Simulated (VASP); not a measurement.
# SiMo3 (Pm-3n) in VASP: a series of runs

The runs below take SiMo3 through single point, with PBE+D3(BJ), PBE.

Everything below comes from runs of VASP 6.6.1. Logs are shortened: lines on timing, memory, paths and dates and some standing lists are left out, and cuts for length are marked.

## 1. The cell of the first run

The structure is cubic, space group Pm-3n (No. 223). The conventional cell has a = 4.906 Å, b = 4.906 Å, c = 4.906 Å, α = 90.00°, β = 90.00°, γ = 90.00°. Si (site symmetry m-3) has 12 Mo at 2.74 Å within 3.6 Å. Within 3.2 Å of Mo (site symmetry -4m2) lie 10 Mo at 2.45 to 3.00 Å and 4 Si at 2.74 Å.

## 2. Single point, PBE+D3(BJ)

Contents of INCAR:

```
PREC = Accurate
ENCUT = 500
EDIFF = 1E-6
ISMEAR = 0
SIGMA = 0.1
LREAL = F
LASPH = T
NELM = 120
ALGO = Normal
ISIF = 2
LWAVE = F
LCHARG = F
GGA = PE
IVDW = 12
NBANDS = 56
GGA_COMPAT = F
```

Contents of KPOINTS:

```
regular mesh
0
Gamma
  8 8 8
```

Contents of POSCAR:

```
SiMo3
1.0
    4.9064535172      0.0000000000      0.0000000000
    0.0000000000      4.9064535172      0.0000000000
    0.0000000000      0.0000000000      4.9064535172
Si Mo
2 6
Direct
    0.0000000000      0.0000000000      0.0000000000
    0.5000000000      0.5000000000      0.5000000000
    0.2500000000      0.0000000000      0.5000000000
    0.5000000000      0.7500000000      0.0000000000
    0.7500000000      0.0000000000      0.5000000000
    0.5000000000      0.2500000000      0.0000000000
    0.0000000000      0.5000000000      0.7500000000
    0.0000000000      0.5000000000      0.2500000000
```

Potentials or basis: VASP PAW PBE potentials, release 64 (Si, Mo_sv).

Started as:

```
$ cat potpaw_PBE.64/Si/POTCAR potpaw_PBE.64/Mo_sv/POTCAR > POTCAR
$ mpirun -np 1 vasp_std > vasp.out
```

OUTCAR:

```text
PREC = Accurate
   ENCUT = 500
   EDIFF = 1E-6
   ISMEAR = 0
   LREAL = F
   LASPH = T
   NELM = 120
   ISIF = 2
   GGA = PE
   IVDW = 12
 IVDW          = 12

 ion  position               nearest neighbor table
   1  0.000  0.000  0.000-   3 2.74   4 2.74   5 2.74   6 2.74   7 2.74   8 2.74   3 2.74   5 2.74
                             7 2.74   8 2.74   4 2.74   6 2.74
   2  0.500  0.500  0.500-   3 2.74   4 2.74   5 2.74   6 2.74   7 2.74   8 2.74   4 2.74   6 2.74
                             3 2.74   5 2.74   7 2.74   8 2.74
   3  0.250  0.000  0.500-   5 2.45   5 2.45   1 2.74   1 2.74   2 2.74   2 2.74   8 3.00   4 3.00
                             4 3.00   6 3.00   6 3.00   7 3.00   8 3.00   7 3.00
   4  0.500  0.750  0.000-   6 2.45   6 2.45   1 2.74   2 2.74   2 2.74   1 2.74   8 3.00   5 3.00
                             3 3.00   5 3.00   3 3.00   7 3.00   7 3.00   8 3.00
   5  0.750  0.000  0.500-   3 2.45   3 2.45   1 2.74   1 2.74   2 2.74   2 2.74   8 3.00   4 3.00
                             4 3.00   6 3.00   6 3.00   7 3.00   8 3.00   7 3.00
   6  0.500  0.250  0.000-   4 2.45   4 2.45   1 2.74   2 2.74   2 2.74   1 2.74   8 3.00   3 3.00
                             3 3.00   5 3.00   5 3.00   7 3.00   7 3.00   8 3.00
   7  0.000  0.500  0.750-   8 2.45   8 2.45   1 2.74   2 2.74   1 2.74   2 2.74   3 3.00   4 3.00
                             5 3.00   3 3.00   5 3.00   6 3.00   4 3.00   6 3.00
   8  0.000  0.500  0.250-   7 2.45   7 2.45   1 2.74   2 2.74   1 2.74   2 2.74   3 3.00   4 3.00
                             5 3.00   3 3.00   5 3.00   6 3.00   4 3.00   6 3.00

  LATTYP: Found a simple cubic cell.
 ALAT       =     4.9064535172

  Lattice vectors:

 A1 = (   4.9064535172,   0.0000000000,   0.0000000000)
 A2 = (   0.0000000000,   4.9064535172,   0.0000000000)
 A3 = (   0.0000000000,   0.0000000000,   4.9064535172)

Analysis of symmetry for initial positions (statically):
=====================================================================
 Subroutine PRICEL returns:
 Original cell was already a primitive cell.

 Routine SETGRP: Setting up the symmetry group for a
 simple cubic supercell.

 Subroutine GETGRP returns: Found 48 space group operations
 (whereof 24 operations were pure point group operations)
 out of a pool of 48 trial point group operations.

The static configuration has the point symmetry T_h .
 The point group associated with its full space group is O_h .

Analysis of symmetry for dynamics (positions and initial velocities):
=====================================================================
 Subroutine PRICEL returns:
 Original cell was already a primitive cell.

 Routine SETGRP: Setting up the symmetry group for a
 simple cubic supercell.

 Subroutine GETGRP returns: Found 48 space group operations
 (whereof 24 operations were pure point group operations)
 out of a pool of 48 trial point group operations.

The dynamic configuration has the point symmetry T_h .
 The point group associated with its full space group is O_h .

 Subroutine INISYM returns: Found 48 space group operations
 (whereof 24 operations are pure point group operations),
 and found     1 'primitive' translations

----------------------------------------------------------------------------------------

                                     Primitive cell

  volume of cell :     118.1145

  direct lattice vectors                    reciprocal lattice vectors
     4.906453517  0.000000000  0.000000000     0.203813202  0.000000000  0.000000000
     0.000000000  4.906453517  0.000000000     0.000000000  0.203813202  0.000000000
     0.000000000  0.000000000  4.906453517     0.000000000  0.000000000  0.203813202

  length of vectors
     4.906453517  4.906453517  4.906453517     0.203813202  0.203813202  0.203813202

  position of ions in fractional coordinates (direct lattice)
     0.000000000  0.000000000  0.000000000
     0.500000000  0.500000000  0.500000000
     0.250000000  0.000000000  0.500000000
     0.500000000  0.750000000  0.000000000
     0.750000000  0.000000000  0.500000000
     0.500000000  0.250000000  0.000000000
     0.000000000  0.500000000  0.750000000
     0.000000000  0.500000000  0.250000000

  ion indices of the primitive-cell ions
   primitive index   ion index
                 1           1
                 2           2
                 3           3
                 4           4
                 5           5
                 6           6
                 7           7
                 8           8

----------------------------------------------------------------------------------------

 KPOINTS: regular mesh

Automatic generation of k-mesh.
 Grid dimensions read from file:
 generate k-points for:    8    8    8

 Generating k-lattice:

  Cartesian coordinates                     Fractional coordinates (reciprocal lattice)
     0.025476650  0.000000000  0.000000000     0.125000000  0.000000000  0.000000000
     0.000000000  0.025476650  0.000000000     0.000000000  0.125000000  0.000000000
     0.000000000  0.000000000  0.025476650     0.000000000  0.000000000  0.125000000

  Length of vectors
     0.025476650  0.025476650  0.025476650

  Shift w.r.t. Gamma in fractional coordinates (k-lattice)
     0.000000000  0.000000000  0.000000000

 Subroutine IBZKPT returns following result:
 ===========================================

 Found     35 irreducible k-points:

 Following reciprocal coordinates:
            Coordinates               Weight
  0.000000  0.000000  0.000000      1.000000
  0.125000  0.000000  0.000000      6.000000
  0.250000  0.000000  0.000000      6.000000
  0.375000  0.000000  0.000000      6.000000
  0.500000  0.000000  0.000000      3.000000
  0.125000  0.125000  0.000000     12.000000
[... 16 lines left out ...]
  0.375000  0.375000  0.125000     24.000000
  0.500000  0.375000  0.125000     24.000000
 [... further k-points ...]
   k-points           NKPTS =     35   k-points in BZ     NKDIM =     35   number of bands    NBANDS=     56
   number of dos      NEDOS =    301   number of ions     NIONS =      8
   total plane-waves  NPLWV =  46656
   dimension x,y,z NGX =    36 NGY =   36 NGZ =   36
   dimension x,y,z NGXF=    72 NGYF=   72 NGZF=   72
   ions per type =               2   6
   NGX,Y,Z   is equivalent  to a cutoff of  12.20, 12.20, 12.20 a.u.
   NGXF,Y,Z  is equivalent  to a cutoff of  24.40, 24.40, 24.40 a.u.
 SYSTEM =  unknown system
   PREC   = accura    normal or accurate (medium, high low for compatibility)
   ISTART =      0    job   : 0-new  1-cont  2-samecut
   ICHARG =      2    charge: 1-file 2-atom 10-const
   ISPIN  =      1    spin polarized calculation?
   LNONCOLLINEAR =      F non collinear calculations
   LSORBIT =      F    spin-orbit coupling
   LASPH  =      T    aspherical Exc in radial PAW
   ENCUT  =  500.0 eV  36.75 Ry    6.06 a.u.   8.95  8.95  8.95*2*pi/ulx,y,z
   NELM   =    120;   NELMIN=  2; NELMDL= -5     # of ELM steps
   EDIFF  = 0.1E-05   stopping-criterion for ELM
   LREAL  =      F    real-space projection
   EDIFFG = 0.1E-04   stopping-criterion for IOM
   NSW    =      0    number of steps for IOM
   IBRION =     -1    ionic relax: 0-MD 1-quasi-New 2-CG
   NFREE  =      0    steps in history (QN), initial steepest desc. (CG)
   ISIF   =      2    stress and relaxation
   ISYM   =      2    0-nonsym 1-usesym 2-fastsym
   POTIM  = 0.5000    time-step for ionic-motion
   TEBEG  =    0.0;   TEEND  =   0.0 temperature during run
   PSTRESS=    0.0 pullay stress
   NELECT =      92.0000    total number of electrons
   NUPDOWN=      -1.0000    fix difference up-down
   EMIN   =  10.00;   EMAX   =-10.00  energy-range for DOS
   EFERMI =   0.00;   METHOD = LEGACY
   ISMEAR =     0;   SIGMA  =   0.10  broadening in eV -4-tet -1-fermi 0-gaus
   EFERMI_NEDOS =   21; number of points for ismear=-14 and -15
   IALGO  =     38    algorithm
   IMIX   =      4    mixing-type and parameters
     AMIX     =   0.40;   BMIX     =  1.00
     AMIX_MAG =   1.60;   BMIX_MAG =  1.00
  volume/ion in A,a.u.               =      14.76        99.63
  Fermi-wavevector in a.u.,A,eV,Ry     =   1.506271  2.846439 30.869606  2.268852
  Thomas-Fermi vector in A             =   2.617010
   LORBIT       =      0    0 simple, 1 ext, 2 COOP (PROOUT), +10 PAW based schemes
   GGA     = PE    functional components
   LHFCALC =     F    Hartree Fock is set to
   AEXX    =    0.0000 exact exchange contribution
   IVDW    =    12    specifies the selected vdW correction
   LEPSILON=     F    determine dielectric tensor
   LRPA    =     F    only Hartree local field effects (RPA)
 non-spin polarized calculation
 Gauss-broadening in eV      SIGMA  =   0.10
  energy-cutoff  :      500.00
  volume of cell :      118.11
 maximum number of plane-waves:      3028
 NGX is ok and might be reduce to    36

 number of electron      91.9999974 magnetization

 Free energy of the ion-electron system (eV)
  ---------------------------------------------------
  ext. energy  EPLUGINS =         0.00000000
  ---------------------------------------------------
  free energy    TOTEN  =       -78.99756857 eV

  energy without entropy =      -78.97508525  energy(sigma->0) =      -78.98632691

 E-fermi :  12.6087     XC(G=0): -13.0557

 val. band max:       12.6048015119   @ k =   0.5000   0.2500   0.0000
 cond. band min:      12.6134931270   @ k =   0.3750   0.3750   0.0000
 fundamental gap:      0.0086916151
 Fermi energy:        12.6086520138

 k-point     1 :       0.0000    0.0000    0.0000
  band No.  band energies     occupation
      1     -48.6766      2.00000
      2     -48.5663      2.00000
      3     -48.5663      2.00000
      4     -48.2478      2.00000
      5     -48.2478      2.00000
      6     -48.2478      2.00000
[... 48 lines left out ...]
     55      15.2996      0.00000
     56      15.3004      0.00000

 k-point     2 :       0.1250    0.0000    0.0000
  band No.  band energies     occupation
      1     -48.6698      2.00000
      2     -48.5695      2.00000
      3     -48.5574      2.00000
      4     -48.2615      2.00000
      5     -48.2478      2.00000
      6     -48.2478      2.00000
[... 48 lines left out ...]
     55      15.2040      0.00000
     56      15.3664      0.00000

 k-point     3 :       0.2500    0.0000    0.0000
  band No.  band energies     occupation
      1     -48.6524      2.00000
      2     -48.5786      2.00000
      3     -48.5294      2.00000
      4     -48.3001      2.00000
      5     -48.2478      2.00000
      6     -48.2478      2.00000
[... 1172 lines left out ...]
 k-point    23 :       0.3750    0.3750    0.1250
  band No.  band energies     occupation
      1     -48.5941      2.00000
      2     -48.5188      2.00000
      3     -48.4747      2.00000
      4     -48.3688      2.00000
      5     -48.3476      2.00000
      6     -48.2617      2.00000
[... 48 lines left out ...]
     55      14.9269      0.00000
     56      15.0738      0.00000

 k-point    24 :       0.5000    0.3750    0.1250
  band No.  band energies     occupation
      1     -48.5914      2.00000
      2     -48.5073      2.00000
      3     -48.4278      2.00000
      4     -48.4235      2.00000
      5     -48.3549      2.00000
      6     -48.2617      2.00000
[... 48 lines left out ...]
     55      14.7402      0.00000
     56      15.1068      0.00000

 [... further k-points ...]

------------------------ aborting loop because EDIFF is reached ----------------------------------------

 Edisp (eV)   -5.32018

 E8    (eV) :    -2.4464

  FORCE on cell =-STRESS in cart. coord.  units (eV):
  Direction    XX          YY          ZZ          XY          YZ          ZX
  --------------------------------------------------------------------------------------
  -------------------------------------------------------------------------------------
  Total      -5.17799    -5.17799    -5.17799    -0.00000     0.00000    -0.00000
  in kB     -70.23738   -70.23738   -70.23738    -0.00000     0.00000    -0.00000
  external pressure =      -70.24 kB  Pullay stress =        0.00 kB

 VOLUME and BASIS-vectors are now :
 -----------------------------------------------------------------------------
  energy-cutoff  :      500.00
  volume of cell :      118.11
      direct lattice vectors                 reciprocal lattice vectors
     4.906453517  0.000000000  0.000000000     0.203813202  0.000000000  0.000000000
     0.000000000  4.906453517  0.000000000     0.000000000  0.203813202  0.000000000
     0.000000000  0.000000000  4.906453517     0.000000000  0.000000000  0.203813202

 POSITION                                       TOTAL-FORCE (eV/Angst)
 -----------------------------------------------------------------------------------
      0.00000      0.00000      0.00000         0.000000      0.000000      0.000000
      2.45323      2.45323      2.45323         0.000000      0.000000      0.000000
      1.22661      0.00000      2.45323        -0.000000      0.000000      0.000000
      2.45323      3.67984      0.00000        -0.000000      0.000000      0.000000
      3.67984      0.00000      2.45323         0.000000     -0.000000     -0.000000
      2.45323      1.22661      0.00000        -0.000000     -0.000000     -0.000000
      0.00000      2.45323      3.67984         0.000000      0.000000      0.000000
      0.00000      2.45323      1.22661        -0.000000      0.000000     -0.000000
 -----------------------------------------------------------------------------------
    total drift:                                0.000000      0.000000     -0.000000

  FREE ENERGIE OF THE ION-ELECTRON SYSTEM (eV)
  ---------------------------------------------------
  free  energy   TOTEN  =       -84.3177460899 eV

  energy  without entropy=      -84.2952627683  energy(sigma->0) =      -84.30650443
```

It took 2.5 min on 1 thread of Intel Xeon 8481C, shared host; peak memory 0.31 GiB.

Results:

| Item | Value |
| --- | --- |
| Free energy | -84.3177 eV |
| Pressure | -7.0 GPa |
| Band gap on the k mesh | zero (bands 46 and 47 overlap by 2.43 eV) |
| Dispersion energy per atom | -0.665 eV |

Caveat: three body term missing; the cell stands under tension.

(Part 1 of 2 ends here.)

The gap in the log of VASP goes by the Fermi energy; the results here count the filled bands.